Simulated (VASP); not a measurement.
Here is a VASP 6.6.1 calculation.

File INCAR:

```
SYSTEM = Ba3SbS2
  PREC = Accurate
  ENCUT = 520
  EDIFF = 1E-6
  ISMEAR = 0
  SIGMA = 0.1
  LREAL = .FALSE.
  LASPH = .TRUE.
  NELM = 100
  ALGO = Normal
  ISIF = 2
  LWAVE = .FALSE.
  LCHARG = .FALSE.
  GGA = PE
  NBANDS = 32
```

File KPOINTS:

```
regular mesh
0
G
  10 10 4
  0 0 0
```

Contents of POSCAR:

```
Ba3SbS2
1.0
    4.1981818633      0.0000000000      0.0000000000
    0.0000000000      4.1981818633      0.0000000000
    0.0000000000      0.0000000000     14.8448732906
Ba Sb S
3 1 2
Direct
    0.0000000000      0.0000000000      0.7659611001
    0.0000000000      0.0000000000      0.2340388999
    0.5000000000      0.5000000000      0.5000000000
    0.0000000000      0.0000000000      0.0000000000
    0.5000000000      0.5000000000      0.7001456279
    0.5000000000      0.5000000000      0.2998543721
```

Potentials or basis: VASP PAW PBE potentials, release 64 (Ba_sv, Sb, S).

The run is started by

```bash
$ cat potpaw_PBE.64/Ba_sv/POTCAR potpaw_PBE.64/Sb/POTCAR potpaw_PBE.64/S/POTCAR > POTCAR
$ mpirun -np 1 vasp_std > vasp.out
```

Estimate the largest force.

0.052 eV/Å.

Predict the band gap on the k mesh.

zero (an odd number of electrons rules out a gap without spin polarisation).

Predict the pressure.

0.4 GPa.

Forces in eV/Å, atoms in the order of the input:
```
Ba   0.000  0.000  0.034
Ba   0.000  0.000 -0.034
Ba   0.000  0.000  0.000
Sb   0.000  0.000  0.000
S    0.000  0.000  0.052
S    0.000  0.000 -0.052
```

Caveat: spin-orbit coupling is left out, which moves the levels of the heavy elements; an odd number of electrons without spin polarisation forces a metal; a magnetic or distorted state may lie lower.

Run time: the PBE single point behind this (6 atoms in its input) took 9.9 min of wall time on one MPI rank of virtual AMD Turin. The host was shared with other jobs, which can slow a run.
